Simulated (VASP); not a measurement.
**Os: relaxation of cell and atoms with LDA**

Os:

```
CELL_PARAMETERS angstrom
3.80418 0.00000 0.00000
0.00000 3.80418 0.00000
0.00000 0.00000 3.80418
ATOMIC_POSITIONS crystal
Os 0.00000 0.00000 0.00000
Os 0.00000 0.50000 0.50000
Os 0.50000 0.00000 0.50000
Os 0.50000 0.50000 0.00000
```

This isn't the form of Os at room conditions, which is hcp.

- Program: VASP 6.6.1
- Task: relaxation of cell and atoms
- Functional: LDA
- Potentials or basis: VASP PAW LDA potentials, release 64 (Os)
- Cutoff: 600 eV
- k mesh: 5 × 5 × 5
- Occupations: methfessel-paxton, width 0.05 eV
- Spin: no spin polarisation
- Dipole correction: no
- Further INCAR settings: ALGO = Normal; EDIFF = 1e-07; IBRION = 2; EDIFFG = -0.02; NSW = 80; ISIF = 3

```yaml
Relaxed_volume: 13.80 Å³/atom
Relaxed_cell: a = 3.808 Å, b = 3.808 Å, c = 3.808 Å, α = 90.00°, β = 90.00°, γ = 90.00°
Space_group_after_relaxing_to_0.1_Å: Fm-3m (No. 225)
Energy_gained_by_relaxing: 0.2 meV/atom
Ionic_steps: 3
Pressure_after_relaxing: 0.0 GPa
Band_gap_on_the_k_mesh: zero (bands 16 and 17 overlap by 3.36 eV)
```

The path:
| step | energy change (eV) | largest force (eV/Å) | pressure (GPa) | volume (Å³) |
| --- | --- | --- | --- | --- |
| 1 | 0.0000 | 0.0000 | 1.32 | 55.05 |
| 2 | 0.0130 | 0.0000 | -5.81 | 55.96 |
| 3 | -0.0007 | 0.0000 | -0.01 | 55.22 |

Final structure:
```
Os
1.0
     3.80794    0.00000    0.00000
     0.00000    3.80794    0.00000
     0.00000    0.00000    3.80794
Os
4
Direct
  0.00000 0.00000 0.00000
  0.00000 0.50000 0.50000
  0.50000 0.00000 0.50000
  0.50000 0.50000 0.00000
```

Levels at points of the mesh, in eV from the Fermi level:
| k point | band 13 | band 14 | band 15 | band 16 | band 17 | band 18 | band 19 | band 20 |
| --- | --- | --- | --- | --- | --- | --- | --- | --- |
| (0.00, 0.00, 0.00) | 2.44 | 2.44 | 2.44 | 2.45 | 2.45 | 2.45 | 3.16 | 3.16 |

Run time: 28 s on 1 thread of Intel Xeon 8481C, with other jobs on the host, peak memory 0.15 GiB.

Caveat: spin-orbit coupling is left out, which moves the levels of the heavy elements.
